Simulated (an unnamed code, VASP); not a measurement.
## Ge3WN5 in VASP and in the unnamed code

```
CELL_PARAMETERS angstrom
6.07385 0.00000 0.00000
-3.03692 5.26010 0.00000
0.00000 0.00000 3.73738
ATOMIC_POSITIONS crystal
Ge 0.59420 0.00000 0.00000
Ge 0.00000 0.59420 0.00000
Ge 0.40580 0.40580 0.00000
W 0.00000 0.00000 0.00000
N 0.23524 0.00000 0.50000
N 0.00000 0.23524 0.50000
N 0.76476 0.76476 0.50000
N 0.33333 0.66667 0.50000
N 0.66667 0.33333 0.50000
```

Change from the starting cell: species swapped into the Tm3Ga5Ni type (P-62m, No. 189).

Alike in both runs: task single point; functional PBE; k mesh 3 × 3 × 6; occupations gaussian, width 0.1 eV; collinear spin.

|  | VASP | unnamed code |
| --- | --- | --- |
| version | VASP 6.6.1 | unnamed code |
| potentials or method | VASP PAW PBE potentials, release 64 (Ge_d, W_sv, N) | scalar-relativistic, plane waves, PAW |
| plane-wave cutoff (eV) | 600 | 420 |
| valence electrons in the cell | 81 | 81 |

|  | VASP | unnamed code | unnamed code less VASP |
| --- | --- | --- | --- |
| gap on the k mesh at the Fermi level (eV) | none | none | - |
| pressure (GPa) | -15.4 | -15.4 | 0.00 |
| traceless stress, the component that is largest in VASP (GPa) | -20.24 | -20.29 | -0.052 |
| rms of the force components (eV/Å) | 0.850 | 0.853 | +0.0025 |

Atom by atom the forces differ by 0.007 eV/Å (rms over components). A gap of «none» marks a metal or a gap that the smearing closes. With one functional, cell and mesh, what is left measures potentials, basis and numerics. The unnamed code's warnings: no starting moments, stability check not made.

The k mesh is coarse, so the values compare programs but aren't converged. Spin-orbit coupling is off throughout.

Time and hardware:

- unnamed code: 17 s of wall time on 1 thread of an Intel Xeon at 2.8 GHz (Skylake/Cascade Lake), started by `dft run input.yaml --threads 1 --pin off --max-ram 2560MiB --backend cpu --events-out ev --progress --plain --runs-dir out`.

Each time is that of a single run on a host shared with other jobs, which can slow it. A time includes anything else that the run computed. The unnamed code was a development build. These times show the scale of the cost.
